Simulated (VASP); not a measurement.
# RaTe (R-3m) in VASP: single point with PBEsol

Aim: the single point of RaTe with PBEsol.

All numbers are computed with VASP 6.6.1; they aren't measurements. Logs are shortened: lines on timing, memory, paths and dates and some standing lists are left out, and cuts for length are marked.

### 1 The cell of the first run

The typed cell holds 2 atoms: a = 5.051 Å, b = 5.051 Å, c = 5.051 Å, α = 59.99°, β = 59.99°, γ = 59.99°.

### 2 Single point, PBEsol

Contents of POSCAR:

```
RaTe
1.0
    2.5251469062      1.4578942460      4.1246976140
   -2.5251469062      1.4578942460      4.1246976140
    0.0000000000     -2.9157884920      4.1246976140
Ra Te
1 1
Direct
    0.5000000000      0.5000000000      0.5000000000
    0.0000000000      0.0000000000      0.0000000000
```

Contents of INCAR.step1:

```
SYSTEM = RaTe
PREC = Accurate
ENCUT = 520
EDIFF = 1E-6
ISMEAR = 0
SIGMA = 0.05
LREAL = .FALSE.
LASPH = .TRUE.
NELM = 100
ALGO = Normal
ISIF = 2
LWAVE = .FALSE.
LCHARG = .TRUE.
GGA = PS
NBANDS = 15
```

Contents of KPOINTS.step1:

```
Automatic mesh
0
G
  6 6 6
  0 0 0
```

Contents of INCAR.step2:

```
SYSTEM = RaTe
PREC = Accurate
ENCUT = 520
EDIFF = 1E-6
ISMEAR = -5
SIGMA = 0.05
LREAL = .FALSE.
LASPH = .TRUE.
NELM = 100
ALGO = Normal
ISIF = 2
LWAVE = .FALSE.
LCHARG = .FALSE.
GGA = PS
LORBIT = 11
NEDOS = 2001
ICHARG = 11
```

Contents of KPOINTS.step2:

```
Automatic mesh
0
G
  9 9 9
  0 0 0
```

Potentials or basis: VASP PAW PBE potentials, release 64 (Ra_sv, Te).

Command:

```bash
$ cat potpaw_PBE.64/Ra_sv/POTCAR potpaw_PBE.64/Te/POTCAR > POTCAR
$ cp INCAR.step1 INCAR
$ cp KPOINTS.step1 KPOINTS
$ mpirun -np 1 vasp_std > vasp.out
$ cp INCAR.step2 INCAR
$ cp KPOINTS.step2 KPOINTS
$ mpirun -np 1 vasp_std > vasp.out
```

OUTCAR:

```text
SYSTEM = RaTe
   PREC = Accurate
   ENCUT = 520
   EDIFF = 1E-6
   ISMEAR = -5
   LREAL = .FALSE.
   LASPH = .TRUE.
   NELM = 100
   ISIF = 2
   GGA = PS
   LORBIT = 11
   ICHARG = 11

 ion  position               nearest neighbor table
   1  0.500  0.500  0.500-   2 3.57   2 3.57   2 3.57   2 3.57   2 3.57   2 3.57
   2  0.000  0.000  0.000-   1 3.57   1 3.57   1 3.57   1 3.57   1 3.57   1 3.57

  LATTYP: Found a trigonal (rhomboedric) cell.
 ALAT       =     5.0512328136
 COS(alpha) =     0.5001858782

  Lattice vectors:

 A1 = (   2.5251469062,   1.4578942460,   4.1246976140)
 A2 = (  -2.5251469062,   1.4578942460,   4.1246976140)
 A3 = (   0.0000000000,  -2.9157884920,   4.1246976140)

Analysis of symmetry for initial positions (statically):
=====================================================================
 Subroutine PRICEL returns:
 Original cell was already a primitive cell.

 Routine SETGRP: Setting up the symmetry group for a
 trigonal (rhombohedral) supercell.

 Subroutine GETGRP returns: Found 12 space group operations
 (whereof 12 operations were pure point group operations)
 out of a pool of 12 trial point group operations.

The static configuration has the point symmetry D_3d.

Analysis of symmetry for dynamics (positions and initial velocities):
=====================================================================
 Subroutine PRICEL returns:
 Original cell was already a primitive cell.

 Routine SETGRP: Setting up the symmetry group for a
 trigonal (rhombohedral) supercell.

 Subroutine GETGRP returns: Found 12 space group operations
 (whereof 12 operations were pure point group operations)
 out of a pool of 12 trial point group operations.

The dynamic configuration has the point symmetry D_3d.

 Subroutine INISYM returns: Found 12 space group operations
 (whereof 12 operations are pure point group operations),
 and found     1 'primitive' translations

----------------------------------------------------------------------------------------

                                     Primitive cell

  volume of cell :      91.1079

  direct lattice vectors                    reciprocal lattice vectors
     2.525146906  1.457894246  4.124697614     0.198008282  0.114320135  0.080814005
    -2.525146906  1.457894246  4.124697614    -0.198008282  0.114320135  0.080814005
[... 103 lines left out ...]
   EFERMI_NEDOS =   21; number of points for ismear=-14 and -15
   IALGO  =     38    algorithm
   IMIX   =      4    mixing-type and parameters
     AMIX     =   0.40;   BMIX     =  1.00
     AMIX_MAG =   1.60;   BMIX_MAG =  1.00
  volume/ion in A,a.u.               =      45.55       307.41
  Fermi-wavevector in a.u.,A,eV,Ry     =   0.916775  1.732454 11.435378  0.840477
  Thomas-Fermi vector in A             =   2.041669
   LORBIT       =     11    0 simple, 1 ext, 2 COOP (PROOUT), +10 PAW based schemes
   GGA     = PS    functional components
   LHFCALC =     F    Hartree Fock is set to
   AEXX    =    0.0000 exact exchange contribution
   IVDW    =     0    specifies the selected vdW correction
   LEPSILON=     F    determine dielectric tensor
   LRPA    =     F    only Hartree local field effects (RPA)
 non-spin polarized calculation
 Fermi weights with tetrahedron method with Bloechl corrections
  energy-cutoff  :      520.00
  volume of cell :       91.11
 maximum number of plane-waves:      2476
 NGX is ok and might be reduce to    40

 number of electron      16.0000000 magnetization

 Free energy of the ion-electron system (eV)
  ---------------------------------------------------
  ext. energy  EPLUGINS =         0.00000000
  ---------------------------------------------------
  free energy    TOTEN  =        -8.41170542 eV

  energy without entropy =       -8.41170542  energy(sigma->0) =       -8.41170542

 E-fermi :   2.7197     XC(G=0):  -8.4757

 val. band max:        2.7076693023   @ k =   0.0000   0.0000   0.0000
 cond. band min:       4.4399687399   @ k =   0.4444   0.4444   0.0000
 fundamental gap:      1.7322994376
 Fermi energy:         2.7196576262

 k-point     1 :       0.0000    0.0000    0.0000
  band No.  band energies     occupation
      1     -26.0251      2.00000
      2      -7.7133      2.00000
      3      -7.7133      2.00000
      4      -7.7133      2.00000
      5      -6.7149      2.00000
      6       2.7069      2.00000
      7       2.7077      2.00000
      8       2.7077      2.00000
      9       5.0640      0.00000
     10       5.9492      0.00000
     11       5.9513      0.00000
     12       5.9513      0.00000
[... 331 lines left out ...]
 k-point    24 :       0.4444    0.4444    0.0000
  band No.  band energies     occupation
      1     -26.0139      2.00000
      2      -8.0404      2.00000
      3      -7.8337      2.00000
      4      -7.8336      2.00000
      5      -6.4708      2.00000
      6       1.8922      2.00000
      7       2.4952      2.00000
      8       2.4958      2.00000
      9       4.4400      0.00000
     10       6.8443      0.00000
     11       7.7874      0.00000
     12       8.9312      0.00000

 [... further k-points ...]

------------------------ aborting loop because EDIFF is reached ----------------------------------------

  FORCE on cell =-STRESS in cart. coord.  units (eV):
  Direction    XX          YY          ZZ          XY          YZ          ZX
  --------------------------------------------------------------------------------------
  -------------------------------------------------------------------------------------
  Total        0.0050045      0.0050045      0.0019738      0.0000000      0.0000000      0.0000000
  in kB        0.0880069      0.0880069      0.0347099      0.0000000      0.0000000      0.0000000
  external PRESSURE =       0.0702412 kB  Pullay stress =       0.0000000 kB

 VOLUME and BASIS-vectors are now :
 -----------------------------------------------------------------------------
  energy-cutoff  :      520.00
  volume of cell :       91.11
      direct lattice vectors                 reciprocal lattice vectors
     2.525146906  1.457894246  4.124697614     0.198008282  0.114320135  0.080814005
    -2.525146906  1.457894246  4.124697614    -0.198008282  0.114320135  0.080814005
     0.000000000 -2.915788492  4.124697614     0.000000000 -0.228640270  0.080814005

 POSITION                                       TOTAL-FORCE (eV/Angst)
 -----------------------------------------------------------------------------------
      0.00000      0.00000      6.18705         0.000000      0.000000      0.000000
      0.00000      0.00000      0.00000         0.000000     -0.000000      0.000000
 -----------------------------------------------------------------------------------
    total drift:                               -0.000000      0.000000     -0.000000

  FREE ENERGIE OF THE ION-ELECTRON SYSTEM (eV)
  ---------------------------------------------------
  free  energy   TOTEN  =        -8.4117054189 eV

  energy  without entropy=       -8.4117054189  energy(sigma->0) =       -8.41170542

 total charge

# of ion       s       p       d       f       tot
--------------------------------------------------
    1        1.979   5.264   0.174   0.026   7.443
    2        1.345   2.114   0.003   0.000   3.462
--------------------------------------------------
tot          3.324   7.378   0.178   0.026  10.905
```

OSZICAR.step1:

```text
N       E                     dE             d eps       ncg     rms          rms(c)
DAV:   1     0.979872300976E+02    0.97987E+02   -0.57680E+03   960   0.854E+02
DAV:   2     0.113538737565E+01   -0.96852E+02   -0.89306E+02  1226   0.188E+02
DAV:   3    -0.826498023028E+01   -0.94004E+01   -0.93243E+01  1396   0.590E+01
DAV:   4    -0.861692763973E+01   -0.35195E+00   -0.35177E+00  1575   0.125E+01
DAV:   5    -0.862023030589E+01   -0.33027E-02   -0.33025E-02  1463   0.999E-01    0.112E+01
DAV:   6    -0.842359506488E+01    0.19664E+00   -0.23303E-01  1219   0.236E+00    0.699E+00
DAV:   7    -0.841326125166E+01    0.10334E-01   -0.24294E-01  1261   0.224E+00    0.190E+00
DAV:   8    -0.841110038786E+01    0.21609E-02   -0.41211E-02  1198   0.114E+00    0.266E-01
DAV:   9    -0.841120096567E+01   -0.10058E-03   -0.20766E-03  1317   0.293E-01    0.267E-01
DAV:  10    -0.841117200121E+01    0.28964E-04   -0.14375E-04  1316   0.844E-02    0.179E-01
DAV:  11    -0.841118597723E+01   -0.13976E-04   -0.75463E-05  1306   0.501E-02    0.875E-02
DAV:  12    -0.841118955998E+01   -0.35828E-05   -0.24609E-05  1296   0.239E-02    0.798E-02
DAV:  13    -0.841118749414E+01    0.20658E-05   -0.75876E-06  1296   0.150E-02    0.409E-02
DAV:  14    -0.841118730226E+01    0.19188E-06   -0.88911E-07   972   0.562E-03
   1 F= -.84111873E+01 E0= -.84111873E+01  d E =-.694832E-17
```

Run time: 49 s. Hardware: 1 thread of Intel Xeon 6975P-C (Granite Rapids), shared host; peak memory 0.33 GiB.

Results:

- Valence electrons inside the program's atomic spheres: Ra 7.44; Te 3.46

Caveat: the PAW data sets were made with another functional, which shifts forces and pressure a little; spin-orbit coupling is left out, which moves the levels of the heavy elements.
